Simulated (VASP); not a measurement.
# CoCN (R3m) in VASP: further runs, part 2 of 2

VASP 6.6.1. Earlier steps stand in the parts before.

**4. Single point, PBEsol**

File INCAR:

```
SYSTEM = CoCN
  PREC = Accurate
  ENCUT = 600
  EDIFF = 1E-6
  ISMEAR = 0
  SIGMA = 0.1
  LREAL = .FALSE.
  LASPH = .TRUE.
  NELM = 120
  ALGO = Normal
  ISIF = 2
  LWAVE = .FALSE.
  LCHARG = .TRUE.
  GGA = PS
  LELF = .TRUE.
  LVHAR = .TRUE.
  NBANDS = 16
  GGA_COMPAT = .FALSE.
```

File KPOINTS:

```
regular mesh
0
G
  6 6 6
  0 0 0
```

File POSCAR:

```
CoCN
1.0
    1.4019882300      0.8094382820      3.6070378002
   -1.4019882300      0.8094382820      3.6070378002
    0.0000000000     -1.6188765640      3.6070378002
Co C N
1 1 1
Direct
    0.9974950000      0.9974950000      0.9974950000
    0.5551223300      0.5551223300      0.5551223300
    0.4381660000      0.4381660000      0.4381660000
```

Potentials or basis: VASP PAW PBE potentials, release 64 (Co, C, N).

Launch:

```bash
$ cat potpaw_PBE.64/Co/POTCAR potpaw_PBE.64/C/POTCAR potpaw_PBE.64/N/POTCAR > POTCAR
$ mpirun -np 1 vasp_std > vasp.out
```

OUTCAR:

```text
SYSTEM = CoCN
   PREC = Accurate
   ENCUT = 600
   EDIFF = 1E-6
   ISMEAR = 0
   LREAL = .FALSE.
   LASPH = .TRUE.
   NELM = 120
   ISIF = 2
   GGA = PS

 ion  position               nearest neighbor table
   1  0.997  0.997  0.997-   3 1.99   3 1.99   3 1.99   2 2.00   2 2.00   2 2.00
   2  0.555  0.555  0.555-   3 1.27   1 2.00   1 2.00   1 2.00
   3  0.438  0.438  0.438-   2 1.27   1 1.99   1 1.99   1 1.99

  LATTYP: Found a trigonal (rhomboedric) cell.
 ALAT       =     3.9536670347
 COS(alpha) =     0.7485112584

  Lattice vectors:

 A1 = (   1.4019882300,   0.8094382820,   3.6070378002)
 A2 = (  -1.4019882300,   0.8094382820,   3.6070378002)
 A3 = (   0.0000000000,  -1.6188765640,   3.6070378002)

Analysis of symmetry for initial positions (statically):
=====================================================================
 Subroutine PRICEL returns:
 Original cell was already a primitive cell.

 Routine SETGRP: Setting up the symmetry group for a
 trigonal (rhombohedral) supercell.

 Subroutine GETGRP returns: Found  6 space group operations
 (whereof  6 operations were pure point group operations)
 out of a pool of 12 trial point group operations.

The static configuration has the point symmetry C_3v.

Analysis of symmetry for dynamics (positions and initial velocities):
=====================================================================
 Subroutine PRICEL returns:
 Original cell was already a primitive cell.

 Routine SETGRP: Setting up the symmetry group for a
 trigonal (rhombohedral) supercell.

 Subroutine GETGRP returns: Found  6 space group operations
 (whereof  6 operations were pure point group operations)
 out of a pool of 12 trial point group operations.

The dynamic configuration has the point symmetry C_3v.

 Subroutine INISYM returns: Found  6 space group operations
 (whereof  6 operations are pure point group operations),
 and found     1 'primitive' translations

----------------------------------------------------------------------------------------

                                     Primitive cell

  volume of cell :      24.5601

  direct lattice vectors                    reciprocal lattice vectors
     1.401988230  0.809438282  3.607037800     0.356636375  0.205904107  0.092411932
    -1.401988230  0.809438282  3.607037800    -0.356636375  0.205904107  0.092411932
     0.000000000 -1.618876564  3.607037800     0.000000000 -0.411808214  0.092411932

  length of vectors
     3.953667035  3.953667035  3.953667035     0.422049725  0.422049725  0.422049725

  position of ions in fractional coordinates (direct lattice)
     0.997495000  0.997495000  0.997495000
     0.555122330  0.555122330  0.555122330
     0.438166000  0.438166000  0.438166000

  ion indices of the primitive-cell ions
   primitive index   ion index
                 1           1
                 2           2
                 3           3

----------------------------------------------------------------------------------------

 KPOINTS: regular mesh

Automatic generation of k-mesh.
 Grid dimensions read from file:
 generate k-points for:    6    6    6

 Generating k-lattice:

  Cartesian coordinates                     Fractional coordinates (reciprocal lattice)
     0.059439396  0.034317351  0.015401989     0.166666667 -0.000000000  0.000000000
    -0.059439396  0.034317351  0.015401989    -0.000000000  0.166666667  0.000000000
     0.000000000 -0.068634702  0.015401989     0.000000000  0.000000000  0.166666667

  Length of vectors
     0.070341621  0.070341621  0.070341621

  Shift w.r.t. Gamma in fractional coordinates (k-lattice)
     0.000000000  0.000000000  0.000000000

 Subroutine IBZKPT returns following result:
 ===========================================

 Found     32 irreducible k-points:

 Following reciprocal coordinates:
            Coordinates               Weight
  0.000000  0.000000  0.000000      1.000000
  0.166667  0.000000 -0.000000      6.000000
  0.333333 -0.000000 -0.000000      6.000000
  0.500000  0.000000 -0.000000      3.000000
  0.166667  0.166667 -0.000000      6.000000
  0.333333  0.166667 -0.000000     12.000000
[... 16 lines left out ...]
  0.500000  0.500000  0.166667      6.000000
 -0.333333  0.500000  0.166667     12.000000
 [... further k-points ...]
   k-points           NKPTS =     32   k-points in BZ     NKDIM =     32   number of bands    NBANDS=     16
   number of dos      NEDOS =    301   number of ions     NIONS =      3
   total plane-waves  NPLWV =  32768
   dimension x,y,z NGX =    32 NGY =   32 NGZ =   32
   dimension x,y,z NGXF=    64 NGYF=   64 NGZF=   64
   ions per type =               1   1   1
   NGX,Y,Z   is equivalent  to a cutoff of  13.46, 13.46, 13.46 a.u.
   NGXF,Y,Z  is equivalent  to a cutoff of  26.91, 26.91, 26.91 a.u.
 SYSTEM =  CoCN
   PREC   = accura    normal or accurate (medium, high low for compatibility)
   ISTART =      0    job   : 0-new  1-cont  2-samecut
   ICHARG =      2    charge: 1-file 2-atom 10-const
   ISPIN  =      1    spin polarized calculation?
   LNONCOLLINEAR =      F non collinear calculations
   LSORBIT =      F    spin-orbit coupling
   LASPH  =      T    aspherical Exc in radial PAW
   ENCUT  =  600.0 eV  44.10 Ry    6.64 a.u.   7.90  7.90  7.90*2*pi/ulx,y,z
   NELM   =    120;   NELMIN=  2; NELMDL= -5     # of ELM steps
   EDIFF  = 0.1E-05   stopping-criterion for ELM
   LREAL  =      F    real-space projection
   EDIFFG = 0.1E-04   stopping-criterion for IOM
   NSW    =      0    number of steps for IOM
   IBRION =     -1    ionic relax: 0-MD 1-quasi-New 2-CG
   NFREE  =      0    steps in history (QN), initial steepest desc. (CG)
   ISIF   =      2    stress and relaxation
   ISYM   =      2    0-nonsym 1-usesym 2-fastsym
   POTIM  = 0.5000    time-step for ionic-motion
   TEBEG  =    0.0;   TEEND  =   0.0 temperature during run
   PSTRESS=    0.0 pullay stress
   NELECT =      18.0000    total number of electrons
   NUPDOWN=      -1.0000    fix difference up-down
   EMIN   =  10.00;   EMAX   =-10.00  energy-range for DOS
   EFERMI =   0.00;   METHOD = LEGACY
   ISMEAR =     0;   SIGMA  =   0.10  broadening in eV -4-tet -1-fermi 0-gaus
   EFERMI_NEDOS =   21; number of points for ismear=-14 and -15
   IALGO  =     38    algorithm
   IMIX   =      4    mixing-type and parameters
     AMIX     =   0.40;   BMIX     =  1.00
     AMIX_MAG =   1.60;   BMIX_MAG =  1.00
  volume/ion in A,a.u.               =       8.19        55.25
  Fermi-wavevector in a.u.,A,eV,Ry     =   1.476009  2.789252 29.641684  2.178602
  Thomas-Fermi vector in A             =   2.590588
   LORBIT       =      0    0 simple, 1 ext, 2 COOP (PROOUT), +10 PAW based schemes
   GGA     = PS    functional components
   LHFCALC =     F    Hartree Fock is set to
   AEXX    =    0.0000 exact exchange contribution
   IVDW    =     0    specifies the selected vdW correction
   LEPSILON=     F    determine dielectric tensor
   LRPA    =     F    only Hartree local field effects (RPA)
 non-spin polarized calculation
 Gauss-broadening in eV      SIGMA  =   0.10
  energy-cutoff  :      600.00
  volume of cell :       24.56
 maximum number of plane-waves:       842
   NGX = 15   NGY = 15   NGZ = 15

 number of electron      18.0000001 magnetization

 Free energy of the ion-electron system (eV)
  ---------------------------------------------------
  ext. energy  EPLUGINS =         0.00000000
  ---------------------------------------------------
  free energy    TOTEN  =       -25.20398257 eV

  energy without entropy =      -25.19507822  energy(sigma->0) =      -25.19953040

 E-fermi :   8.1689     XC(G=0): -12.9530

 val. band max:        8.0981666612   @ k =   0.3333  -0.0000  -0.0000
 cond. band min:       8.1712343906   @ k =   0.1667   0.1667  -0.0000
 fundamental gap:      0.0730677294
 Fermi energy:         8.1688749517

 k-point     1 :       0.0000    0.0000    0.0000
  band No.  band energies     occupation
      1     -11.3669      2.00000
      2      -1.1405      2.00000
      3      -0.3018      2.00000
      4       4.6983      2.00000
      5       4.6983      2.00000
      6       5.9349      2.00000
[... 8 lines left out ...]
     15      22.5252      0.00000
     16      26.8234      0.00000
[... 419 lines left out ...]
 k-point    24 :      -0.3333    0.5000    0.1667
  band No.  band energies     occupation
      1      -9.7562      2.00000
      2      -1.4765      2.00000
      3       0.8309      2.00000
      4       2.0136      2.00000
      5       2.7343      2.00000
      6       4.8883      2.00000
[... 8 lines left out ...]
     15      22.4831      0.00000
     16      24.0860      0.00000

 [... further k-points ...]
[... 5 lines left out ...]
  --------------------------------------------------------------------------------------
  -------------------------------------------------------------------------------------
  Total       -1.5718255     -1.5718255     -1.2203008      0.0000000      0.0000000      0.0000000
  in kB     -102.5380051   -102.5380051    -79.6062965      0.0000000      0.0000000      0.0000000
  external PRESSURE =     -94.8941022 kB  Pullay stress =       0.0000000 kB

 VOLUME and BASIS-vectors are now :
 -----------------------------------------------------------------------------
  energy-cutoff  :      600.00
  volume of cell :       24.56
      direct lattice vectors                 reciprocal lattice vectors
     1.401988230  0.809438282  3.607037800     0.356636375  0.205904107  0.092411932
    -1.401988230  0.809438282  3.607037800    -0.356636375  0.205904107  0.092411932
     0.000000000 -1.618876564  3.607037800     0.000000000 -0.411808214  0.092411932

 POSITION                                       TOTAL-FORCE (eV/Angst)
 -----------------------------------------------------------------------------------
      0.00000      0.00000     10.79401         0.000000      0.000000      0.086270
      0.00000      0.00000      6.00704         0.000000      0.000000      0.358779
      0.00000      0.00000      4.74144         0.000000      0.000000     -0.445049
 -----------------------------------------------------------------------------------
    total drift:                                0.000000      0.000000      0.000020

  FREE ENERGIE OF THE ION-ELECTRON SYSTEM (eV)
  ---------------------------------------------------
  free  energy   TOTEN  =       -25.2039825726 eV

  energy  without entropy=      -25.1950782244  energy(sigma->0) =      -25.19953040
```

Run time: 24 s. Hardware: 1 thread of Intel Xeon 6975P-C, shared host; peak memory 0.18 GiB.

Results:

- Free energy: -25.2040 eV
- Pressure: -9.5 GPa
- Largest force: 0.445 eV/Å
- Band gap on the k mesh: zero (band 9 reaches 8.91 eV, above the bottom of band 10 at 6.73 eV)

Forces in eV/Å, atoms in the order of the input:
```
Co   0.000  0.000  0.086
C    0.000  0.000  0.359
N    0.000  0.000 -0.445
```

Caveat: the k points lie up to 0.44 Å⁻¹ apart; the PAW data sets were made with another functional, which shifts forces and pressure a little; the run has no spin polarisation.

**5. The runs side by side**

```csv
level,potentials or basis,cell,k mesh,smearing,gap on the mesh (eV),pressure (GPa),largest force (eV/Å)
LDA,"VASP PAW LDA potentials, release 64 (Co, C, N)","a = 3.954 Å, angles 41.5°, 3 atoms",4 × 5 × 1,fermi-dirac 0.1 eV,none,-13.0,0.60
PBE,"VASP PAW PBE potentials, release 64 (Co, C, N)","a = 3.816 Å, angles 41.5°, 3 atoms",6 × 6 × 6,gaussian 0.1 eV,none,36.9,2.47
PBEsol,"VASP PAW PBE potentials, release 64 (Co, C, N)","a = 3.954 Å, angles 41.5°, 3 atoms",6 × 6 × 6,gaussian 0.1 eV,none,-9.5,0.45
```

Alike in all rows: task single point; no spin polarisation; cutoff (eV) 600.

Caveats: all runs use coarse meshes; the run has no spin polarisation; forces of over 1 eV/Å act on the atoms, so gaps and moduli don't describe the material at rest (some runs); the PAW data sets were made with another functional, which shifts forces and pressure a little (some runs).

Absolute energies hang on the potentials; compare differences alone.
